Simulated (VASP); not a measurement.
# Se (P6_3/mmc) in VASP: single point with PBE

Aim: the single point of Se with PBE.

Program: VASP 6.6.1. These are calculated values, not measurements. Logs are shortened: lines on timing, memory, paths and dates and some standing lists are left out, and cuts for length are marked.

### Step 1. The cell of the first run

It takes space group P6_3/mmc (No. 194, hexagonal). The conventional cell has a = 2.882 Å, b = 2.882 Å, c = 3.893 Å, α = 90.00°, β = 90.00°, γ = 120.00°. Se (site symmetry -6m2) has 12 Se at 2.56 to 2.88 Å within 3.4 Å.

This isn't the form of Se at room conditions, which is trigonal, of chains.

### Step 2. Single point, PBE

The input, INCAR:

```
SYSTEM = Se
PREC     = Accurate       ! precision mode
ENCUT    = 520            ! plane-wave cutoff, eV
EDIFF    = 1E-7           ! SCF threshold, eV
ISMEAR   = -1             ! smearing method
SIGMA    = 0.05           ! smearing width, eV
LREAL    = .False.        ! projectors in reciprocal space
LASPH    = .True.         ! aspherical terms in the spheres
NELM     = 100            ! most SCF steps
ALGO     = Normal         ! electronic algorithm
ISIF     = 2              ! what is computed and relaxed
LWAVE    = .False.        ! write WAVECAR
LCHARG   = .True.         ! write CHGCAR
GGA      = PE             ! functional
LELF     = .True.         ! ELF
LVHAR    = .True.       
NBANDS   = 13             ! bands
```

The input, KPOINTS:

```
Automatic mesh
0
Gamma
  16 16 9
  0 0 0
```

The input, POSCAR:

```
Se
1.0
    2.8815446266      0.0000000000      0.0000000000
   -1.4407723133      2.4954908488      0.0000000000
    0.0000000000      0.0000000000      3.8929589768
Se
2
Direct
    0.3333333333      0.6666666667      0.2500000000
    0.6666666667      0.3333333333      0.7500000000
```

Potentials or basis: VASP PAW PBE potentials, release 64 (Se).

On the command line:

```sh
cat potpaw_PBE.64/Se/POTCAR > POTCAR
mpirun -np 1 vasp_std > vasp.out
```

OUTCAR:

```text
SYSTEM = Se
   PREC = Accurate
   ENCUT = 520
   EDIFF = 1E-7
   ISMEAR = -1
   LREAL = .False.
   LASPH = .True.
   NELM = 100
   ISIF = 2
   GGA = PE

 ion  position               nearest neighbor table
   1  0.333  0.667  0.250-   2 2.56   2 2.56   2 2.56   2 2.56   2 2.56   2 2.56
   2  0.667  0.333  0.750-   1 2.56   1 2.56   1 2.56   1 2.56   1 2.56   1 2.56

  LATTYP: Found a hexagonal cell.
 ALAT       =     2.8815446266
 C/A-ratio  =     1.3509972884

  Lattice vectors:

 A1 = (   2.8815446266,   0.0000000000,   0.0000000000)
 A2 = (  -1.4407723133,   2.4954908488,   0.0000000000)
 A3 = (   0.0000000000,   0.0000000000,   3.8929589768)

Analysis of symmetry for initial positions (statically):
=====================================================================
 Subroutine PRICEL returns:
 Original cell was already a primitive cell.

 Routine SETGRP: Setting up the symmetry group for a
 hexagonal supercell.

 Subroutine GETGRP returns: Found 24 space group operations
 (whereof 12 operations were pure point group operations)
 out of a pool of 24 trial point group operations.

The static configuration has the point symmetry D_3d.
 The point group associated with its full space group is D_6h.

Analysis of symmetry for dynamics (positions and initial velocities):
=====================================================================
 Subroutine PRICEL returns:
 Original cell was already a primitive cell.

 Routine SETGRP: Setting up the symmetry group for a
 hexagonal supercell.

 Subroutine GETGRP returns: Found 24 space group operations
 (whereof 12 operations were pure point group operations)
 out of a pool of 24 trial point group operations.

The dynamic configuration has the point symmetry D_3d.
 The point group associated with its full space group is D_6h.

 Subroutine INISYM returns: Found 24 space group operations
 (whereof 12 operations are pure point group operations),
 and found     1 'primitive' translations

----------------------------------------------------------------------------------------

                                     Primitive cell

  volume of cell :      27.9938

  direct lattice vectors                    reciprocal lattice vectors
     2.881544627  0.000000000  0.000000000     0.347036097  0.200361384  0.000000000
    -1.440772313  2.495490849  0.000000000     0.000000000  0.400722768  0.000000000
     0.000000000  0.000000000  3.892958977     0.000000000  0.000000000  0.256874014

  length of vectors
     2.881544627  2.881544627  3.892958977     0.400722768  0.400722768  0.256874014

  position of ions in fractional coordinates (direct lattice)
     0.333333333  0.666666667  0.250000000
     0.666666667  0.333333333  0.750000000

  ion indices of the primitive-cell ions
   primitive index   ion index
                 1           1
                 2           2

----------------------------------------------------------------------------------------

 KPOINTS: Automatic mesh

Automatic generation of k-mesh.
 Grid dimensions read from file:
 generate k-points for:   16   16    9

 Generating k-lattice:

  Cartesian coordinates                     Fractional coordinates (reciprocal lattice)
     0.021689756  0.012522586  0.000000000     0.062500000 -0.000000000  0.000000000
     0.000000000  0.025045173  0.000000000     0.000000000  0.062500000  0.000000000
     0.000000000  0.000000000  0.028541557     0.000000000  0.000000000  0.111111111

  Length of vectors
     0.025045173  0.025045173  0.028541557

  Shift w.r.t. Gamma in fractional coordinates (k-lattice)
     0.000000000  0.000000000  0.000000000

 Subroutine IBZKPT returns following result:
 ===========================================

 Found    150 irreducible k-points:

 Following reciprocal coordinates:
            Coordinates               Weight
  0.000000  0.000000  0.000000      1.000000
  0.062500  0.000000  0.000000      6.000000
  0.125000  0.000000  0.000000      6.000000
  0.187500  0.000000  0.000000      6.000000
  0.250000  0.000000  0.000000      6.000000
  0.312500  0.000000  0.000000      6.000000
[... 16 lines left out ...]
  0.187500  0.187500  0.000000      6.000000
  0.250000  0.187500  0.000000     12.000000
 [... further k-points ...]
   k-points           NKPTS =    150   k-points in BZ     NKDIM =    150   number of bands    NBANDS=     13
   number of dos      NEDOS =    301   number of ions     NIONS =      2
   total plane-waves  NPLWV =  17280
   dimension x,y,z NGX =    24 NGY =   24 NGZ =   30
   dimension x,y,z NGXF=    48 NGYF=   48 NGZF=   60
   ions per type =               2
   NGX,Y,Z   is equivalent  to a cutoff of  13.85, 13.85, 12.81 a.u.
   NGXF,Y,Z  is equivalent  to a cutoff of  27.69, 27.69, 25.62 a.u.
 SYSTEM =  Se
   PREC   = accura    normal or accurate (medium, high low for compatibility)
   ISTART =      0    job   : 0-new  1-cont  2-samecut
   ICHARG =      2    charge: 1-file 2-atom 10-const
   ISPIN  =      1    spin polarized calculation?
   LNONCOLLINEAR =      F non collinear calculations
   LSORBIT =      F    spin-orbit coupling
   LASPH  =      T    aspherical Exc in radial PAW
   ENCUT  =  520.0 eV  38.22 Ry    6.18 a.u.   5.36  5.36  7.24*2*pi/ulx,y,z
   NELM   =    100;   NELMIN=  2; NELMDL= -5     # of ELM steps
   EDIFF  = 0.1E-06   stopping-criterion for ELM
   LREAL  =      F    real-space projection
   EDIFFG = 0.1E-05   stopping-criterion for IOM
   NSW    =      0    number of steps for IOM
   IBRION =     -1    ionic relax: 0-MD 1-quasi-New 2-CG
   NFREE  =      0    steps in history (QN), initial steepest desc. (CG)
   ISIF   =      2    stress and relaxation
   ISYM   =      2    0-nonsym 1-usesym 2-fastsym
   POTIM  = 0.5000    time-step for ionic-motion
   TEBEG  =    0.0;   TEEND  =   0.0 temperature during run
   PSTRESS=    0.0 pullay stress
   NELECT =      12.0000    total number of electrons
   NUPDOWN=      -1.0000    fix difference up-down
   EMIN   =  10.00;   EMAX   =-10.00  energy-range for DOS
   EFERMI =   0.00;   METHOD = LEGACY
   ISMEAR =    -1;   SIGMA  =   0.05  broadening in eV -4-tet -1-fermi 0-gaus
   EFERMI_NEDOS =   21; number of points for ismear=-14 and -15
   IALGO  =     38    algorithm
   IMIX   =      4    mixing-type and parameters
     AMIX     =   0.40;   BMIX     =  1.00
     AMIX_MAG =   1.60;   BMIX_MAG =  1.00
  volume/ion in A,a.u.               =      14.00        94.46
  Fermi-wavevector in a.u.,A,eV,Ry     =   1.234378  2.332636 20.731050  1.523689
  Thomas-Fermi vector in A             =   2.369071
   LORBIT       =      0    0 simple, 1 ext, 2 COOP (PROOUT), +10 PAW based schemes
   GGA     = PE    functional components
   LHFCALC =     F    Hartree Fock is set to
   AEXX    =    0.0000 exact exchange contribution
   IVDW    =     0    specifies the selected vdW correction
   LEPSILON=     F    determine dielectric tensor
   LRPA    =     F    only Hartree local field effects (RPA)
 non-spin polarized calculation
  energy-cutoff  :      520.00
  volume of cell :       27.99
 maximum number of plane-waves:       782
 NGX is ok and might be reduce to    24

 number of electron      12.0000003 magnetization

 Free energy of the ion-electron system (eV)
  ---------------------------------------------------
  ext. energy  EPLUGINS =         0.00000000
  ---------------------------------------------------
  free energy    TOTEN  =        -3.97152287 eV

  energy without entropy =       -3.96421838  energy(sigma->0) =       -3.96787062

 E-fermi :  10.9071     XC(G=0): -12.3557

 val. band max:       10.8558069474   @ k =   0.1250   0.1250   0.2222
 cond. band min:      10.9174306280   @ k =   0.1875   0.1250   0.1111
 fundamental gap:      0.0616236806
 Fermi energy:        10.9070606132

 k-point     1 :       0.0000    0.0000    0.0000
  band No.  band energies     occupation
      1      -9.5501      2.00000
      2      -0.9063      2.00000
      3       1.1551      2.00000
      4      11.0433      0.12314
      5      11.0433      0.12314
      6      14.2953      0.00000
      7      14.2953      0.00000
      8      17.0651      0.00000
      9      18.2543      0.00000
     10      21.4337      0.00000
     11      22.5286      0.00000
     12      22.5286      0.00000
     13      24.9416      0.00000

 k-point     2 :       0.0625    0.0000    0.0000
  band No.  band energies     occupation
      1      -9.4624      2.00000
      2      -0.8485      2.00000
      3       1.2440      2.00000
      4      10.2332      2.00000
      5      10.7493      1.91822
      6      14.0138      0.00000
      7      14.5123      0.00000
      8      17.6752      0.00000
      9      17.8275      0.00000
     10      20.9980      0.00000
     11      22.4946      0.00000
     12      23.0878      0.00000
     13      24.5594      0.00000

 k-point     3 :       0.1250    0.0000    0.0000
  band No.  band energies     occupation
      1      -9.1999      2.00000
      2      -0.6864      2.00000
      3       1.5094      2.00000
      4       8.5479      2.00000
      5      10.0965      2.00000
      6      13.1942      0.00000
      7      14.8900      0.00000
      8      16.7274      0.00000
      9      18.4672      0.00000
     10      20.4212      0.00000
     11      22.6485      0.00000
     12      23.7909      0.00000
     13      24.1885      0.00000
[... 305 lines left out ...]
 k-point    23 :       0.1875    0.1875    0.0000
  band No.  band energies     occupation
      1      -7.2359      2.00000
      2      -0.3512      2.00000
      3       3.4782      2.00000
      4       4.8796      2.00000
      5       5.2858      2.00000
      6      11.3636      0.00022
      7      12.0605      0.00000
      8      12.8133      0.00000
      9      18.1019      0.00000
     10      18.9234      0.00000
     11      19.7507      0.00000
     12      26.9113      0.00000
     13      27.1175      0.00000

 k-point    24 :       0.2500    0.1875    0.0000
  band No.  band energies     occupation
      1      -6.4217      2.00000
      2      -0.8190      2.00000
      3       4.0990      2.00000
      4       4.2841      2.00000
      5       5.0404      2.00000
      6      10.2237      2.00000
      7      10.8100      1.74910
      8      12.1835      0.00000
      9      17.0786      0.00000
     10      18.6378      0.00000
     11      21.2860      0.00000
     12      27.2295      0.00000
     13      27.3835      0.00000

 [... further k-points ...]
[... 5 lines left out ...]
  --------------------------------------------------------------------------------------
  -------------------------------------------------------------------------------------
  Total       11.6115901     11.6115901     11.6557707      0.0000000      0.0000000      0.0000000
  in kB      664.5705904    664.5705904    667.0991956      0.0000000      0.0000000      0.0000000
  external PRESSURE =     665.4134588 kB  Pullay stress =       0.0000000 kB

 VOLUME and BASIS-vectors are now :
 -----------------------------------------------------------------------------
  energy-cutoff  :      520.00
  volume of cell :       27.99
      direct lattice vectors                 reciprocal lattice vectors
     2.881544627  0.000000000  0.000000000     0.347036097  0.200361384  0.000000000
    -1.440772313  2.495490849  0.000000000     0.000000000  0.400722768  0.000000000
     0.000000000  0.000000000  3.892958977     0.000000000  0.000000000  0.256874014

 POSITION                                       TOTAL-FORCE (eV/Angst)
 -----------------------------------------------------------------------------------
     -0.00000      1.66366      0.97324        -0.000000      0.000000      0.000000
      1.44077      0.83183      2.91972         0.000000      0.000000      0.000000
 -----------------------------------------------------------------------------------
    total drift:                               -0.000000      0.000000     -0.000000

  FREE ENERGIE OF THE ION-ELECTRON SYSTEM (eV)
  ---------------------------------------------------
  free  energy   TOTEN  =        -3.9715228650 eV

  energy  without entropy=       -3.9642183823  energy(sigma->0) =       -3.96787062
```

It took 39 s on 1 thread of Intel Xeon 8481C, shared host; peak memory 0.18 GiB.

Results:

| Quantity | Value |
| --- | --- |
| Free energy | -3.9715 eV |
| Pressure | 66.5 GPa |
| Band gap on the k mesh | zero (bands 6 and 7 overlap by 6.37 eV) |

Caveat: the cell stands under pressure.

The gap in the log of VASP goes by the Fermi energy; the results here count the filled bands.